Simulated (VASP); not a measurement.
# BP (F-43m) in VASP: single point with LDA

Aim: the single point of BP with LDA.

Everything below comes from runs of VASP 6.6.1. Logs are shortened: lines on timing, memory, paths and dates and some standing lists are left out, and cuts for length are marked.

## 1. The cell of the first run

The structure is cubic, space group F-43m (No. 216). Conventional cell: a = 4.491 Å, b = 4.491 Å, c = 4.491 Å, α = 90.00°, β = 90.00°, γ = 90.00°. B (site symmetry -43m) has 4 P at 1.94 Å within 2.6 Å. P (site symmetry -43m) has 4 B at 1.94 Å within 2.6 Å.

## 2. Single point, LDA

INCAR

```
PREC = Accurate
ENCUT = 500
EDIFF = 1E-6
ISMEAR = 0
SIGMA = 0.01
LREAL = False
LASPH = True
NELM = 120
ALGO = Normal
ISIF = 2
LWAVE = False
LCHARG = False
NBANDS = 11
GGA_COMPAT = False
```

KPOINTS

```
Automatic mesh
0
Gamma
  8 8 8
```

POSCAR

```
BP
1.0
    0.0000000000      2.2454660540      2.2454660540
    2.2454660540      0.0000000000      2.2454660540
    2.2454660540      2.2454660540      0.0000000000
B P
1 1
Direct
    0.0000000000      0.0000000000      0.0000000000
    0.7500000000      0.7500000000      0.7500000000
```

Potentials or basis: VASP PAW LDA potentials, release 64 (B, P).

The run is started by

```console
$ cat potpaw_LDA.64/B/POTCAR potpaw_LDA.64/P/POTCAR > POTCAR
$ mpirun -np 1 vasp_std > vasp.out
```

OUTCAR:

```text
PREC = Accurate
   ENCUT = 500
   EDIFF = 1E-6
   ISMEAR = 0
   LREAL = False
   LASPH = True
   NELM = 120
   ISIF = 2

 ion  position               nearest neighbor table
   1  0.000  0.000  0.000-   2 1.94   2 1.94   2 1.94   2 1.94
   2  0.750  0.750  0.750-   1 1.94   1 1.94   1 1.94   1 1.94

  LATTYP: Found a face centered cubic cell.
 ALAT       =     4.4909321080

  Lattice vectors:

 A1 = (   0.0000000000,   2.2454660540,   2.2454660540)
 A2 = (   2.2454660540,   0.0000000000,   2.2454660540)
 A3 = (   2.2454660540,   2.2454660540,   0.0000000000)

Analysis of symmetry for initial positions (statically):
=====================================================================
 Subroutine PRICEL returns:
 Original cell was already a primitive cell.

 Routine SETGRP: Setting up the symmetry group for a
 face centered cubic supercell.

 Subroutine GETGRP returns: Found 24 space group operations
 (whereof 24 operations were pure point group operations)
 out of a pool of 48 trial point group operations.

The static configuration has the point symmetry T_d .

Analysis of symmetry for dynamics (positions and initial velocities):
=====================================================================
 Subroutine PRICEL returns:
 Original cell was already a primitive cell.

 Routine SETGRP: Setting up the symmetry group for a
 face centered cubic supercell.

 Subroutine GETGRP returns: Found 24 space group operations
 (whereof 24 operations were pure point group operations)
 out of a pool of 48 trial point group operations.

The dynamic configuration has the point symmetry T_d .

 Subroutine INISYM returns: Found 24 space group operations
 (whereof 24 operations are pure point group operations),
 and found     1 'primitive' translations

----------------------------------------------------------------------------------------

                                     Primitive cell

  volume of cell :      22.6438

  direct lattice vectors                    reciprocal lattice vectors
     0.000000000  2.245466054  2.245466054    -0.222670924  0.222670924  0.222670924
     2.245466054  0.000000000  2.245466054     0.222670924 -0.222670924  0.222670924
     2.245466054  2.245466054  0.000000000     0.222670924  0.222670924 -0.222670924

  length of vectors
     3.175568547  3.175568547  3.175568547     0.385677353  0.385677353  0.385677353

  position of ions in fractional coordinates (direct lattice)
     0.000000000  0.000000000  0.000000000
     0.750000000  0.750000000  0.750000000

  ion indices of the primitive-cell ions
   primitive index   ion index
                 1           1
                 2           2

----------------------------------------------------------------------------------------

 KPOINTS: Automatic mesh

Automatic generation of k-mesh.
 Grid dimensions read from file:
 generate k-points for:    8    8    8

 Generating k-lattice:

  Cartesian coordinates                     Fractional coordinates (reciprocal lattice)
    -0.027833865  0.027833865  0.027833865     0.125000000  0.000000000  0.000000000
     0.027833865 -0.027833865  0.027833865     0.000000000  0.125000000  0.000000000
     0.027833865  0.027833865 -0.027833865     0.000000000  0.000000000  0.125000000

  Length of vectors
     0.048209669  0.048209669  0.048209669

  Shift w.r.t. Gamma in fractional coordinates (k-lattice)
     0.000000000  0.000000000  0.000000000

 Subroutine IBZKPT returns following result:
 ===========================================

 Found     29 irreducible k-points:

 Following reciprocal coordinates:
            Coordinates               Weight
  0.000000  0.000000  0.000000      1.000000
  0.125000  0.000000  0.000000      8.000000
  0.250000  0.000000  0.000000      8.000000
  0.375000  0.000000  0.000000      8.000000
  0.500000  0.000000  0.000000      4.000000
  0.125000  0.125000  0.000000      6.000000
[... 16 lines left out ...]
  0.500000  0.250000  0.125000     48.000000
 -0.375000  0.250000  0.125000     24.000000
 [... further k-points ...]
   k-points           NKPTS =     29   k-points in BZ     NKDIM =     29   number of bands    NBANDS=     11
   number of dos      NEDOS =    301   number of ions     NIONS =      2
   total plane-waves  NPLWV =  13824
   dimension x,y,z NGX =    24 NGY =   24 NGZ =   24
   dimension x,y,z NGXF=    48 NGYF=   48 NGZF=   48
   ions per type =               1   1
   NGX,Y,Z   is equivalent  to a cutoff of  12.56, 12.56, 12.56 a.u.
   NGXF,Y,Z  is equivalent  to a cutoff of  25.13, 25.13, 25.13 a.u.
 SYSTEM =  unknown system
   PREC   = accura    normal or accurate (medium, high low for compatibility)
   ISTART =      0    job   : 0-new  1-cont  2-samecut
   ICHARG =      2    charge: 1-file 2-atom 10-const
   ISPIN  =      1    spin polarized calculation?
   LNONCOLLINEAR =      F non collinear calculations
   LSORBIT =      F    spin-orbit coupling
   LASPH  =      T    aspherical Exc in radial PAW
   ENCUT  =  500.0 eV  36.75 Ry    6.06 a.u.   5.79  5.79  5.79*2*pi/ulx,y,z
   NELM   =    120;   NELMIN=  2; NELMDL= -5     # of ELM steps
   EDIFF  = 0.1E-05   stopping-criterion for ELM
   LREAL  =      F    real-space projection
   EDIFFG = 0.1E-04   stopping-criterion for IOM
   NSW    =      0    number of steps for IOM
   IBRION =     -1    ionic relax: 0-MD 1-quasi-New 2-CG
   NFREE  =      0    steps in history (QN), initial steepest desc. (CG)
   ISIF   =      2    stress and relaxation
   ISYM   =      2    0-nonsym 1-usesym 2-fastsym
   POTIM  = 0.5000    time-step for ionic-motion
   TEBEG  =    0.0;   TEEND  =   0.0 temperature during run
   PSTRESS=    0.0 pullay stress
   NELECT =       8.0000    total number of electrons
   NUPDOWN=      -1.0000    fix difference up-down
   EMIN   =  10.00;   EMAX   =-10.00  energy-range for DOS
   EFERMI =   0.00;   METHOD = LEGACY
   ISMEAR =     0;   SIGMA  =   0.01  broadening in eV -4-tet -1-fermi 0-gaus
   EFERMI_NEDOS =   21; number of points for ismear=-14 and -15
   IALGO  =     38    algorithm
   IMIX   =      4    mixing-type and parameters
     AMIX     =   0.40;   BMIX     =  1.00
     AMIX_MAG =   1.60;   BMIX_MAG =  1.00
  volume/ion in A,a.u.               =      11.32        76.40
  Fermi-wavevector in a.u.,A,eV,Ry     =   1.157324  2.187025 18.223631  1.339399
  Thomas-Fermi vector in A             =   2.293937
   LORBIT       =      0    0 simple, 1 ext, 2 COOP (PROOUT), +10 PAW based schemes
   GGA     = CA    functional components
   LHFCALC =     F    Hartree Fock is set to
   AEXX    =    0.0000 exact exchange contribution
   IVDW    =     0    specifies the selected vdW correction
   LEPSILON=     F    determine dielectric tensor
   LRPA    =     F    only Hartree local field effects (RPA)
 non-spin polarized calculation
 Gauss-broadening in eV      SIGMA  =   0.01
  energy-cutoff  :      500.00
  volume of cell :       22.64
 maximum number of plane-waves:       588
   NGX = 11   NGY = 11   NGZ = 11

 number of electron       8.0000001 magnetization

 Free energy of the ion-electron system (eV)
  ---------------------------------------------------
  ext. energy  EPLUGINS =         0.00000000
  ---------------------------------------------------
  free energy    TOTEN  =       -14.39708369 eV

  energy without entropy =      -14.39708369  energy(sigma->0) =      -14.39708369

 E-fermi :   7.8364     XC(G=0): -11.2173

 val. band max:        7.7842322260   @ k =   0.0000   0.0000   0.0000
 cond. band min:       8.9686959223   @ k =   0.3750   0.3750   0.0000
 fundamental gap:      1.1844636963
 Fermi energy:         7.8363960664

 k-point     1 :       0.0000    0.0000    0.0000
  band No.  band energies     occupation
      1      -7.8847      2.00000
      2       7.7842      2.00000
      3       7.7842      2.00000
      4       7.7842      2.00000
      5      11.2122      0.00000
      6      11.2122      0.00000
      7      11.2122      0.00000
      8      15.6342      0.00000
      9      19.2629      0.00000
     10      20.0578      0.00000
     11      20.0578      0.00000

 k-point     2 :       0.1250    0.0000    0.0000
  band No.  band energies     occupation
      1      -7.5967      2.00000
      2       5.9104      2.00000
      3       7.3465      2.00000
      4       7.3465      2.00000
      5      11.7811      0.00000
      6      11.8166      0.00000
      7      11.8166      0.00000
      8      16.3430      0.00000
      9      19.0824      0.00000
     10      19.0824      0.00000
     11      20.1148      0.00000

 k-point     3 :       0.2500    0.0000    0.0000
  band No.  band energies     occupation
      1      -6.7503      2.00000
      2       2.8681      2.00000
      3       6.6461      2.00000
      4       6.6461      2.00000
      5      11.9202      0.00000
      6      12.5842      0.00000
      7      12.5842      0.00000
      8      17.5564      0.00000
      9      18.8074      0.00000
     10      18.8074      0.00000
     11      20.8839      0.00000

 k-point     4 :       0.3750    0.0000    0.0000
  band No.  band energies     occupation
      1      -5.4460      2.00000
      2       0.0771      2.00000
      3       6.1632      2.00000
      4       6.1632      2.00000
      5      11.8108      0.00000
      6      12.6076      0.00000
      7      12.6076      0.00000
      8      17.8975      0.00000
      9      20.5186      0.00000
     10      20.5186      0.00000
     11      21.7257      0.00000

 k-point     5 :       0.5000    0.0000    0.0000
  band No.  band energies     occupation
      1      -4.4328      2.00000
      2      -1.4502      2.00000
      3       5.9984      2.00000
      4       5.9984      2.00000
      5      11.7557      0.00000
      6      12.4861      0.00000
      7      12.4861      0.00000
      8      17.8172      0.00000
      9      22.5640      0.00000
     10      22.5640      0.00000
     11      22.6367      0.00000
[... 211 lines left out ...]
 k-point    21 :       0.5000    0.5000    0.0000
  band No.  band energies     occupation
      1      -2.8899      2.00000
      2      -0.8616      2.00000
      3       3.5661      2.00000
      4       3.5661      2.00000
      5       9.0273      0.00000
      6       9.3110      0.00000
      7      20.0764      0.00000
      8      20.0764      0.00000
      9      23.1407      0.00000
     10      24.7700      0.00000
     11      26.0261      0.00000

 k-point    22 :       0.3750    0.2500    0.1250
  band No.  band energies     occupation
      1      -6.0079      2.00000
      2       2.8370      2.00000
      3       3.8834      2.00000
      4       5.7719      2.00000
      5      11.2275      0.00000
      6      13.7754      0.00000
      7      14.1016      0.00000
      8      15.4136      0.00000
      9      19.5460      0.00000
     10      21.7891      0.00000
     11      23.6035      0.00000

 k-point    23 :       0.5000    0.2500    0.1250
  band No.  band energies     occupation
      1      -4.7352      2.00000
      2       0.5939      2.00000
      3       3.2498      2.00000
      4       4.9663      2.00000
      5      11.8467      0.00000
      6      13.3122      0.00000
      7      15.1952      0.00000
      8      16.2311      0.00000
      9      20.3029      0.00000
     10      21.3216      0.00000
     11      24.9980      0.00000

 k-point    24 :      -0.3750    0.2500    0.1250
  band No.  band energies     occupation
      1      -3.7594      2.00000
      2      -0.8215      2.00000
      3       3.1845      2.00000
      4       4.5777      2.00000
      5      11.9046      0.00000
      6      13.0679      0.00000
      7      16.2428      0.00000
      8      17.6635      0.00000
      9      18.2928      0.00000
     10      22.3393      0.00000
     11      24.7070      0.00000

 [... further k-points ...]

------------------------ aborting loop because EDIFF is reached ----------------------------------------

  FORCE on cell =-STRESS in cart. coord.  units (eV):
  Direction    XX          YY          ZZ          XY          YZ          ZX
  --------------------------------------------------------------------------------------
  -------------------------------------------------------------------------------------
  Total       -0.0201051     -0.0201051     -0.0201051      0.0000000      0.0000000      0.0000000
  in kB       -1.4225471     -1.4225471     -1.4225471      0.0000000      0.0000000      0.0000000
  external PRESSURE =      -1.4225471 kB  Pullay stress =       0.0000000 kB

 VOLUME and BASIS-vectors are now :
 -----------------------------------------------------------------------------
  energy-cutoff  :      500.00
  volume of cell :       22.64
      direct lattice vectors                 reciprocal lattice vectors
     0.000000000  2.245466054  2.245466054    -0.222670924  0.222670924  0.222670924
     2.245466054  0.000000000  2.245466054     0.222670924 -0.222670924  0.222670924
     2.245466054  2.245466054  0.000000000     0.222670924  0.222670924 -0.222670924

 POSITION                                       TOTAL-FORCE (eV/Angst)
 -----------------------------------------------------------------------------------
      0.00000      0.00000      0.00000        -0.000000     -0.000000      0.000000
      3.36820      3.36820      3.36820         0.000000      0.000000     -0.000000
 -----------------------------------------------------------------------------------
    total drift:                               -0.000000     -0.000000     -0.000000

  FREE ENERGIE OF THE ION-ELECTRON SYSTEM (eV)
  ---------------------------------------------------
  free  energy   TOTEN  =       -14.3970836895 eV

  energy  without entropy=      -14.3970836895  energy(sigma->0) =      -14.39708369
```

Run time: 5.9 s. Hardware: 1 thread of Intel Xeon (Emerald Rapids), shared host; peak memory 0.12 GiB.

Results:

* Free energy: -14.3971 eV
* Pressure: -0.1 GPa
* Band gap on the k mesh: 1.18 eV (least direct gap 3.43 eV)

Levels at points of the mesh, in eV from the valence-band top:
```
           k point  band 2  band 3  band 4  band 5  band 6  band 7
(0.00, 0.00, 0.00)    0.00    0.00    0.00    3.43    3.43    3.43
(0.50, 0.00, 0.00)   -9.23   -1.79   -1.79    3.97    4.70    4.70
(0.50, 0.50, 0.00)   -8.65   -4.22   -4.22    1.24    1.53   12.29
```

A k mesh can miss the band edges. A hybrid or GW would open this gap; LDA tends to underestimate it.
